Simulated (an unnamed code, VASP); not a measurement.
**Re in VASP and in the unnamed code**

```
Re
1.0
    -1.53556    1.53556    1.53556
     1.53556   -1.53556    1.53556
     1.53556    1.53556   -1.53556
Re
1
Direct
  0.00000 0.00000 0.00000
```

Alike in both runs: functional LDA; k mesh 19 × 19 × 19; occupations fermi-dirac, width 0.05 eV; non-collinear spin, spin-orbit coupling.

The unnamed code relaxed the structure, and its values are those at the end. VASP's run is a single point on that final structure, the one shown.

|  | VASP | unnamed code |
| --- | --- | --- |
| version | VASP 6.6.1 | unnamed code |
| potentials or method | VASP PAW LDA potentials, release 64 (Re) | PAW with the unnamed code's default frozen-core files, fully relativistic files with spin-orbit coupling |
| plane-wave cutoff (eV) | 520 | 420 |
| valence electrons in the cell | 7 | 15 |

The unnamed code gave:

```
pressure (GPa) : 0.0
```

Task: Estimate VASP's values.

Result: Pressure (GPa): 1.5.

LDA's correlation is that of Perdew and Zunger in VASP and of Perdew and Wang (1992) in the unnamed code. VASP's potentials hold 7 valence electrons a cell and the unnamed code's 15, so a difference there can come from the potentials and not from the codes.

Time and hardware:

- unnamed code: 13 s of wall time on 2 threads of an Arm Neoverse V2, started by `dft run input.yaml --threads 2 --pin off --max-ram 5120MiB --backend cpu --events-out ev --progress --plain --runs-dir out`.

Each time is that of a single run on a shared host, so it is rough. The unnamed code's time covers its whole relaxation, of 5 steps. The unnamed code was a development build.
